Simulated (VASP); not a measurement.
The system is NaSc.

```
Na Sc
1.0
     3.45090    0.00000    0.00000
     0.00000    3.45090    0.00000
     0.00000    0.00000    3.45090
Na Sc
1 1
Direct
  0.00000 0.00000 0.00000
  0.50000 0.50000 0.50000
```

| Item | Value |
| --- | --- |
| Program | VASP 6.6.1 |
| Task | relaxation of cell and atoms |
| Functional | PBE |
| Potentials or basis | VASP PAW PBE potentials, release 64 (Na_pv, Sc_sv) |
| Cutoff | 600 eV |
| k mesh | 6 × 6 × 6 |
| Occupations | gaussian, width 0.1 eV |
| Spin | no spin polarisation |

At the start: pressure 13.8 GPa; volume 20.55 Å³/atom.

How do energy, volume and symmetry change on relaxing?

Over 4 steps the energy falls by 247.2 meV/atom and the volume is 27.94 Å³/atom (+36.0 %); space group Pm-3m (No. 221, to 0.1 Å) before and after.

Step by step:
```csv
step,energy change (eV),largest force (eV/Å),pressure (GPa),volume (Å³)
1,0.0000,0.0000,13.77,41.10
2,-0.4781,0.0000,1.71,52.52
3,-0.4919,0.0000,-0.55,57.09
4,-0.4944,0.0000,-0.07,55.87
```

Final structure:
```
Na Sc
1.0
     3.82297    0.00000    0.00000
     0.00000    3.82297    0.00000
     0.00000    0.00000    3.82297
Na Sc
1 1
Cartesian
  0.0000 0.0000 0.0000
  1.9115 1.9115 1.9115
```

Caveat: the volume moved by over 15 % at a fixed basis, so the end points are rough.

Timing: the PBE cell relaxation behind this (2 atoms in its input) took 63 s of wall time on one MPI rank of Intel Xeon 8259CL. Launch command: `mpirun -np 1 vasp_std > vasp.out`. The host was shared with other jobs, which can slow a run.
